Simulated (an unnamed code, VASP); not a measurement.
# Ca in VASP and in the unnamed code

The input INCAR:

```
SYSTEM = Ca
ALGO = Normal ; EDIFF = 1E-6
ENCUT = 520 ; GGA = PE
ISIF = 2 ; ISMEAR = -1
LASPH = .TRUE. ; LCHARG = .TRUE.
LELF = .TRUE. ; LREAL = .FALSE.
LVHAR = .TRUE. ; LWAVE = .FALSE.
NBANDS = 11 ; NELM = 80
PREC = Accurate ; SIGMA = 0.08
```

KPOINTS

```
k-points
0
G
  13 13 13
  0 0 0
```

POSCAR

```
Ca
1.0
   -2.2333680534      2.2333680534      2.2333680534
    2.2333680534     -2.2333680534      2.2333680534
    2.2333680534      2.2333680534     -2.2333680534
Ca
1
Direct
    0.0000000000      0.0000000000      0.0000000000
```

Input for the unnamed code:

```yaml
crystal:
  lattice:
    - [-2.2333680534, 2.2333680534, 2.2333680534]
    - [2.2333680534, -2.2333680534, 2.2333680534]
    - [2.2333680534, 2.2333680534, -2.2333680534]
  atoms:
    - { symbol: Ca, position: [0.0, 0.0, 0.0] }
kpoints:
  mp_grid: { grid: [13, 13, 13] }
scf:
  occupations: { method: fermi_dirac, width: 0.08 }
hamiltonian:
  xc: pbe
  pseudopotentials: { kind: all_electron, lapw: { basis_error: 0.001 } }
output:
  forces: true
  stress: true
  eigenvalues: true
```

Change from the starting cell: volume scaled by 1.06.

Alike in both runs: task single point; functional PBE; k mesh 13 × 13 × 13; occupations fermi-dirac, width 0.08 eV; no spin polarisation.

|  | VASP | unnamed code |
| --- | --- | --- |
| version | VASP 6.6.1 | unnamed code |
| potentials or method | VASP PAW PBE potentials, release 64 (Ca_sv), cutoff 520 eV | all-electron LAPW, scalar-relativistic |

The unnamed code gave:

```
pressure (GPa) : -0.9
```

Which values does VASP return?

Pressure (GPa): -0.8.

The unnamed code ran all-electron here, and VASP with PAW potentials.
